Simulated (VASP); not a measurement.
BP:

```
B P
1.0
     1.47889   -5.36338    0.00000
     1.47889    5.36338    0.00000
     0.00000    0.00000    3.08316
B P
2 2
Cartesian
  1.4789 -1.7920 0.7708
  1.4789 1.7920 2.3124
  1.4789 -3.7909 0.7708
  1.4789 3.7909 2.3124
```

The cell was generated, and may not be a known phase.

| Property | Result |
| --- | --- |
| Program | VASP 6.6.1 |
| Task | relaxation of cell and atoms |
| Functional | PBE |
| Potentials or basis | VASP PAW PBE potentials, release 64 (B_h, P) |
| Cutoff | 1230 eV |
| k mesh | 6 × 6 × 6 |
| Occupations | gaussian, width 0.1 eV |
| Spin | no spin polarisation |

At the start: pressure 0.7 GPa; volume 12.23 Å³/atom.

Q: How do energy, volume and symmetry change on relaxing?

A: Over 31 steps the energy falls by 75.5 meV/atom and the volume is 13.33 Å³/atom (+9.1 %); space group Cmcm (No. 63, to 0.1 Å) before and after.

Step by step:
```csv
step,energy change (eV),largest force (eV/Å),pressure (GPa),volume (Å³)
1,0.0000,0.6537,0.73,48.91
2,-0.0488,0.4246,-1.66,49.30
3,-0.0622,0.5247,-3.16,49.54
4,-0.0969,0.3996,-1.58,48.75
5,-0.1486,0.4022,3.65,46.41
6,-0.1483,0.3542,5.57,45.64
7,-0.1504,0.3844,4.65,46.00
8,-0.1670,0.3030,4.09,45.94
9,-0.1773,0.2761,3.17,45.82
10,-0.1907,0.2410,1.91,46.25
11,-0.2018,0.2021,-0.79,47.26
12,-0.2019,0.1976,-0.59,47.18
13,-0.2058,0.1594,-0.15,47.17
14,-0.2103,0.0677,0.91,47.17
15,-0.2139,0.0752,0.82,47.30
16,-0.2223,0.1035,0.55,47.68
17,-0.2306,0.1640,0.08,48.45
18,-0.2363,0.1485,0.12,48.69
19,-0.2528,0.1580,0.36,49.41
20,-0.2689,0.2829,0.84,50.85
21,-0.2708,0.2740,0.68,51.03
22,-0.2761,0.2355,0.24,51.59
23,-0.2790,0.2830,-0.35,52.68
24,-0.2865,0.2410,-0.52,52.86
25,-0.2927,0.2366,-0.84,53.23
26,-0.2950,0.1721,-0.40,53.12
27,-0.2972,0.1612,0.55,52.87
28,-0.2986,0.1237,0.48,52.93
29,-0.3010,0.0808,0.29,53.12
30,-0.3012,0.0929,0.22,53.19
31,-0.3020,0.0336,0.18,53.34
```

Final structure:
```yaml
crystal:
  lattice:
    - [1.44520, -6.38634, 0.00000]
    - [1.44520, 6.38634, 0.00000]
    - [0.00000, 0.00000, 2.88953]
  atoms:
    - { symbol: B, position: [0.70055, 0.29945, 0.25000] }
    - { symbol: B, position: [0.29945, 0.70055, 0.75000] }
    - { symbol: P, position: [0.85680, 0.14320, 0.25000] }
    - { symbol: P, position: [0.14320, 0.85680, 0.75000] }
```

Caveat: the k points lie up to 0.37 Å⁻¹ apart in the final cell, too coarse for converged energies and pressures of a metal; a cell axis changed by over 15 % at a fixed basis, so the end point is rough.

Cost: the PBE cell relaxation behind this (4 atoms in its input) took 38 min of wall time on one MPI rank of Intel Xeon Platinum 8259CL (Skylake/Cascade Lake). The command was `mpirun -np 1 vasp_std > vasp.out`. The host was shared with other jobs, which can slow a run.
